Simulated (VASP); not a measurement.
# TaSe2 in VASP: notebook

The runs below take TaSe2 through single point, with PBE+D3(BJ).

Everything below comes from runs of VASP 6.6.1. Logs are shortened: lines on timing, memory, paths and dates and some standing lists are left out, and cuts for length are marked.

### Step 1. The cell of the first run

The cell holds a slab with vacuum, 3 atoms: a = 3.436 Å, b = 3.436 Å, c = 24.221 Å, α = 90.00°, β = 90.00°, γ = 120.00°.

### Step 2. Single point, PBE+D3(BJ)

File INCAR:

```
ALGO = Normal ; DIPOL = 0.5 0.5 0.255
EDIFF = 1E-6 ; ENCUT = 400
GGA = PE ; GGA_COMPAT = False
IDIPOL = 3 ; ISIF = 2
ISMEAR = 0 ; IVDW = 12
LASPH = True ; LCHARG = True
LDIPOL = True ; LELF = True
LREAL = False ; LVACPOTAV = True
LVHAR = True ; LWAVE = False
NBANDS = 18 ; NELM = 120
NELMDL = -8 ; PREC = Accurate
SIGMA = 0.1
```

File KPOINTS:

```
k-points
0
Gamma
  12 12 1
```

File POSCAR:

```
TaSe2
1.0
    3.4364947568      0.0000000000      0.0000000000
   -1.7182473784      2.9760917594      0.0000000000
    0.0000000000      0.0000000000     24.2213693568
Ta Se
1 2
Direct
    0.0000000000      0.0000000000      0.2551607322
    0.3333333333      0.6666666667      0.3245351063
    0.3333333333      0.6666666667      0.1857863581
```

Potentials or basis: VASP PAW PBE potentials, release 64 (Ta_pv, Se).

Command:

```
$ cat potpaw_PBE.64/Ta_pv/POTCAR potpaw_PBE.64/Se/POTCAR > POTCAR
$ mpirun -np 1 vasp_std > vasp.out
```

OUTCAR:

```text
EDIFF = 1E-6
   ENCUT = 400
   GGA = PE
   ISIF = 2
   ISMEAR = 0
   IVDW = 12
   LASPH = True
   LREAL = False
   NELM = 120
   NELMDL = -8
   PREC = Accurate
 IVDW          = 12

 ion  position               nearest neighbor table
   1  0.000  0.000  0.255-   3 2.60   2 2.60   3 2.60   2 2.60   3 2.60   2 2.60
   2  0.333  0.667  0.325-   1 2.60   1 2.60   1 2.60
   3  0.333  0.667  0.186-   1 2.60   1 2.60   1 2.60

  LATTYP: Found a hexagonal cell.
 ALAT       =     3.4364947568
 C/A-ratio  =     7.0482776989

  Lattice vectors:

 A1 = (   3.4364947568,   0.0000000000,   0.0000000000)
 A2 = (  -1.7182473784,   2.9760917594,   0.0000000000)
 A3 = (   0.0000000000,   0.0000000000,  24.2213693568)

Analysis of symmetry for initial positions (statically):
=====================================================================
 Subroutine PRICEL returns:
 Original cell was already a primitive cell.

 Routine SETGRP: Setting up the symmetry group for a
 hexagonal supercell.

 Subroutine GETGRP returns: Found 12 space group operations
 (whereof  6 operations were pure point group operations)
 out of a pool of 24 trial point group operations.

The static configuration has the point symmetry C_3v.
 The point group associated with its full space group is D_3h.

Analysis of symmetry for dynamics (positions and initial velocities):
=====================================================================
 Subroutine PRICEL returns:
 Original cell was already a primitive cell.

 Routine SETGRP: Setting up the symmetry group for a
 hexagonal supercell.

 Subroutine GETGRP returns: Found 12 space group operations
 (whereof  6 operations were pure point group operations)
 out of a pool of 24 trial point group operations.

The dynamic configuration has the point symmetry C_3v.
 The point group associated with its full space group is D_3h.

 Subroutine INISYM returns: Found 12 space group operations
 (whereof  6 operations are pure point group operations),
 and found     1 'primitive' translations

----------------------------------------------------------------------------------------

                                     Primitive cell

  volume of cell :     247.7198

  direct lattice vectors                    reciprocal lattice vectors
     3.436494757  0.000000000  0.000000000     0.290994188  0.168005573  0.000000000
    -1.718247378  2.976091759  0.000000000     0.000000000  0.336011145  0.000000000
     0.000000000  0.000000000 24.221369357     0.000000000  0.000000000  0.041285857
[... 87 lines left out ...]
   ISYM   =      2    0-nonsym 1-usesym 2-fastsym
   POTIM  = 0.5000    time-step for ionic-motion
   TEBEG  =    0.0;   TEEND  =   0.0 temperature during run
   PSTRESS=    0.0 pullay stress
   NELECT =      23.0000    total number of electrons
   NUPDOWN=      -1.0000    fix difference up-down
   EMIN   =  10.00;   EMAX   =-10.00  energy-range for DOS
   EFERMI =   0.00;   METHOD = LEGACY
   ISMEAR =     0;   SIGMA  =   0.10  broadening in eV -4-tet -1-fermi 0-gaus
   EFERMI_NEDOS =   21; number of points for ismear=-14 and -15
   IALGO  =     38    algorithm
   IMIX   =      4    mixing-type and parameters
     AMIX     =   0.40;   BMIX     =  1.00
     AMIX_MAG =   1.60;   BMIX_MAG =  1.00
  volume/ion in A,a.u.               =      82.57       557.23
  Fermi-wavevector in a.u.,A,eV,Ry     =   0.741305  1.400864  7.476861  0.549534
  Thomas-Fermi vector in A             =   1.835915
   LORBIT       =      0    0 simple, 1 ext, 2 COOP (PROOUT), +10 PAW based schemes
   GGA     = PE    functional components
   LHFCALC =     F    Hartree Fock is set to
   AEXX    =    0.0000 exact exchange contribution
   IVDW    =    12    specifies the selected vdW correction
   LEPSILON=     F    determine dielectric tensor
   LRPA    =     F    only Hartree local field effects (RPA)
 non-spin polarized calculation
 Gauss-broadening in eV      SIGMA  =   0.10
  energy-cutoff  :      400.00
  volume of cell :      247.72
 maximum number of plane-waves:      4567
 NGX is ok and might be reduce to    24
   NGX = 11   NGY = 11   NGZ = 79

 dipolmoment           0.000000      0.000000     -0.000003 electrons x Angstroem

 number of electron      22.9999998 magnetization

 dipolmoment           0.000000      0.000000      0.000000 electrons x Angstroem

 Free energy of the ion-electron system (eV)
  ---------------------------------------------------
  ext. energy  EPLUGINS =         0.00000000
  ---------------------------------------------------
  free energy    TOTEN  =       -21.25038004 eV

  energy without entropy =      -21.23913039  energy(sigma->0) =      -21.24475522

 E-fermi :  -2.8528     XC(G=0):  -3.1807

 val. band max:       -2.9113104565   @ k =   0.2500   0.1667   0.0000
 cond. band min:      -2.7589278762   @ k =   0.3333   0.1667   0.0000
 fundamental gap:      0.1523825803
 Fermi energy:        -2.8527680940

 k-point     1 :       0.0000    0.0000    0.0000
  band No.  band energies     occupation
      1     -37.4553      2.00000
      2     -37.3850      2.00000
      3     -37.3850      2.00000
      4     -16.9194      2.00000
      5     -15.7182      2.00000
      6      -8.3425      2.00000
[... 376 lines left out ...]
      5     -14.9069      2.00000
      6      -7.4756      2.00000
[... 10 lines left out ...]
     17       3.3354      0.00000
     18       3.7963      0.00000

------------------------ aborting loop because EDIFF is reached ----------------------------------------

 vacuum level on the upper side and lower side of the slab       (xc-potential included)        -0.119        -0.117

 Edisp (eV)   -0.94511

 E8    (eV) :    -0.4541

  FORCE on cell =-STRESS in cart. coord.  units (eV):
  Direction    XX          YY          ZZ          XY          YZ          ZX
  --------------------------------------------------------------------------------------
  -------------------------------------------------------------------------------------
  Total       0.07097     0.07097     0.08505     0.00000     0.00000     0.00000
  in kB       0.45903     0.45903     0.55006     0.00000     0.00000     0.00000
  external pressure =        0.49 kB  Pullay stress =        0.00 kB

 VOLUME and BASIS-vectors are now :
 -----------------------------------------------------------------------------
  energy-cutoff  :      400.00
  volume of cell :      247.72
      direct lattice vectors                 reciprocal lattice vectors
     3.436494757  0.000000000  0.000000000     0.290994188  0.168005573  0.000000000
    -1.718247378  2.976091759  0.000000000     0.000000000  0.336011145  0.000000000
     0.000000000  0.000000000 24.221369357     0.000000000  0.000000000  0.041285857

 POSITION                                       TOTAL-FORCE (eV/Angst)
 -----------------------------------------------------------------------------------
      0.00000      0.00000      6.18034        -0.000000     -0.000000      0.000000
     -0.00000      1.98406      7.86068         0.000000      0.000000      0.033378
     -0.00000      1.98406      4.50000        -0.000000      0.000000     -0.033378
 -----------------------------------------------------------------------------------
    total drift:                                0.000000     -0.000000      0.000034

  FREE ENERGIE OF THE ION-ELECTRON SYSTEM (eV)
  ---------------------------------------------------
  free  energy   TOTEN  =       -22.1954868217 eV

  energy  without entropy=      -22.1842371692  energy(sigma->0) =      -22.18986200

 vacuum level on the upper side and lower side of the slab         2.504         2.504
```

OSZICAR:

```text
N       E                     dE             d eps       ncg     rms          rms(c)
DAV:   1     0.116369381900E+03    0.11637E+03   -0.91352E+03   844   0.763E+02
DAV:   2    -0.109196009573E+02   -0.12729E+03   -0.12522E+03   902   0.174E+02
DAV:   3    -0.222487043539E+02   -0.11329E+02   -0.11270E+02   970   0.524E+01
[... 16 lines left out ...]
DAV:  20    -0.212503394652E+02   -0.28372E-04   -0.49264E-07   776   0.284E-03    0.170E-03
DAV:  21    -0.212503707621E+02   -0.31297E-04   -0.13547E-06   716   0.326E-03    0.135E-03
DAV:  22    -0.212503754123E+02   -0.46502E-05   -0.13063E-07   710   0.144E-03    0.410E-04
DAV:  23    -0.212503792681E+02   -0.38557E-05   -0.13979E-07   662   0.932E-04    0.338E-04
DAV:  24    -0.212503800450E+02   -0.77691E-06   -0.22425E-08   636   0.464E-04
   1 F= -.22195487E+02 E0= -.22189862E+02  d E =-.112497E-01
```

stdout:

```text
POSCAR found type information on POSCAR TaSe
 POSCAR found :  2 types and       3 ions
 scaLAPACK will be used
 LDA part: xc-table for (Slater+PW92), standard interpolation
 POSCAR, INCAR and KPOINTS ok, starting setup
 FFT: planning ... GRIDC
 FFT: planning ... GRID_SOFT
 FFT: planning ... GRID
 WAVECAR not read
 entering main loop
```

Wall time 92 s (1 thread of Intel Xeon (Emerald Rapids), shared host); peak memory 0.31 GiB.

What came out:

- Free energy: -22.1955 eV
- Largest force: 0.033 eV/Å
- Band gap on the k mesh: zero (an odd number of electrons rules out a gap without spin polarisation)
- Dispersion energy per atom: -0.315 eV
- Work function of the upper face: 5.36 eV
- Work function of the lower face: 5.36 eV

Forces in eV/Å, atoms in the order of the input:
```
Ta   0.000  0.000  0.000
Se   0.000  0.000  0.033
Se   0.000  0.000 -0.033
```

Caveat: spin-orbit coupling is left out, which moves the levels of the heavy elements; an odd number of electrons without spin polarisation forces a metal; a magnetic or distorted state may lie lower.

### Step 3. Single point, PBE+D3(BJ)

This run uses another cell than the first one.

File INCAR:

```
PREC = Accurate
ENCUT = 400
EDIFF = 1E-6
ISMEAR = 0
SIGMA = 0.1
LREAL = F
LASPH = T
NELM = 120
ALGO = Normal
ISIF = 2
LWAVE = F
LCHARG = F
LDIPOL = T
IDIPOL = 3
DIPOL = 0.5 0.5 0.500
GGA = PE
IVDW = 12
NBANDS = 18
GGA_COMPAT = F
NELMDL = -8
```

File KPOINTS:

```
Automatic mesh
0
Gamma
  15 15 1
```

File POSCAR:

```
TaSe2
1.0
    3.4364947568      0.0000000000      0.0000000000
   -1.7182473784      2.9760917594      0.0000000000
    0.0000000000      0.0000000000     32.0000000000
Ta Se
1 2
Direct
    0.0000000000      0.0000000000      0.5000000000
    0.3333333333      0.6666666667      0.5525106981
    0.3333333333      0.6666666667      0.4474893019
```

Potentials or basis: VASP PAW PBE potentials, release 64 (Ta_pv, Se).

Command:

```
$ cat potpaw_PBE.64/Ta_pv/POTCAR potpaw_PBE.64/Se/POTCAR > POTCAR
$ mpirun -np 1 vasp_std > vasp.out
```

OUTCAR:

```text
PREC = Accurate
   ENCUT = 400
   EDIFF = 1E-6
   ISMEAR = 0
   LREAL = F
   LASPH = T
   NELM = 120
   ISIF = 2
   GGA = PE
   IVDW = 12
   NELMDL = -8
 IVDW          = 12

 ion  position               nearest neighbor table
   1  0.000  0.000  0.500-   2 2.60   3 2.60   2 2.60   3 2.60   2 2.60   3 2.60
   2  0.333  0.667  0.553-   1 2.60   1 2.60   1 2.60
   3  0.333  0.667  0.447-   1 2.60   1 2.60   1 2.60

  LATTYP: Found a hexagonal cell.
 ALAT       =     3.4364947568
 C/A-ratio  =     9.3118140037

  Lattice vectors:

[... 705 lines left out ...]

  FORCE on cell =-STRESS in cart. coord.  units (eV):
  Direction    XX          YY          ZZ          XY          YZ          ZX
  --------------------------------------------------------------------------------------
  -------------------------------------------------------------------------------------
  Total       0.07035     0.07035     0.09259     0.00000     0.00000     0.00000
  in kB       0.34439     0.34439     0.45329     0.00000     0.00000     0.00000
  external pressure =        0.38 kB  Pullay stress =        0.00 kB

 VOLUME and BASIS-vectors are now :
 -----------------------------------------------------------------------------
  energy-cutoff  :      400.00
  volume of cell :      327.27
      direct lattice vectors                 reciprocal lattice vectors
     3.436494757  0.000000000  0.000000000     0.290994188  0.168005573  0.000000000
    -1.718247378  2.976091759  0.000000000     0.000000000  0.336011145  0.000000000
     0.000000000  0.000000000 32.000000000     0.000000000  0.000000000  0.031250000

 POSITION                                       TOTAL-FORCE (eV/Angst)
 -----------------------------------------------------------------------------------
      0.00000      0.00000     16.00000         0.000000      0.000000      0.000000
     -0.00000      1.98406     17.68034        -0.000000      0.000000      0.034810
     -0.00000      1.98406     14.31966        -0.000000      0.000000     -0.034810
 -----------------------------------------------------------------------------------
    total drift:                                0.000000     -0.000000     -0.000000

  FREE ENERGIE OF THE ION-ELECTRON SYSTEM (eV)
  ---------------------------------------------------
  free  energy   TOTEN  =       -22.1946223910 eV

  energy  without entropy=      -22.1806474049  energy(sigma->0) =      -22.18763490

 vacuum level on the upper side and lower side of the slab         1.889         1.889
```

OSZICAR:

```text
N       E                     dE             d eps       ncg     rms          rms(c)
DAV:   1     0.118794208270E+03    0.11879E+03   -0.86508E+03  1244   0.722E+02
DAV:   2    -0.940033550853E+01   -0.12819E+03   -0.12485E+03  1338   0.164E+02
DAV:   3    -0.222456309551E+02   -0.12845E+02   -0.12770E+02  1430   0.528E+01
[... 17 lines left out ...]
DAV:  21    -0.212500137091E+02   -0.33899E-04   -0.15027E-06  1036   0.305E-03    0.110E-03
DAV:  22    -0.212500205689E+02   -0.68599E-05   -0.15431E-07  1034   0.139E-03    0.594E-04
DAV:  23    -0.212500244572E+02   -0.38883E-05   -0.11426E-07   908   0.882E-04    0.343E-04
DAV:  24    -0.212500260348E+02   -0.15775E-05   -0.38169E-08   948   0.554E-04    0.177E-04
DAV:  25    -0.212500266568E+02   -0.62206E-06   -0.82020E-09   774   0.237E-04
   1 F= -.22194622E+02 E0= -.22187635E+02  d E =-.139750E-01
```

stdout:

```text
POSCAR found type information on POSCAR TaSe
 POSCAR found :  2 types and       3 ions
 scaLAPACK will be used
 LDA part: xc-table for (Slater+PW92), standard interpolation
 POSCAR, INCAR and KPOINTS ok, starting setup
 FFT: planning ... GRIDC
 FFT: planning ... GRID_SOFT
 FFT: planning ... GRID
 WAVECAR not read
 entering main loop
```

Wall time 3.6 min (1 thread of Intel Xeon 8481C, shared host); peak memory 0.38 GiB.

What came out:

* Free energy: -22.1946 eV
* Largest force: 0.035 eV/Å
* Band gap on the k mesh: zero (an odd number of electrons rules out a gap without spin polarisation)
* Dispersion energy per atom: -0.315 eV

Forces in eV/Å, atoms in the order of the input:
```
Ta   0.000  0.000  0.000
Se   0.000  0.000  0.035
Se   0.000  0.000 -0.035
```

Caveat: spin-orbit coupling is left out, which moves the levels of the heavy elements; an odd number of electrons without spin polarisation forces a metal; a magnetic or distorted state may lie lower.

The gap in the log of VASP goes by the Fermi energy; the results here count the filled bands.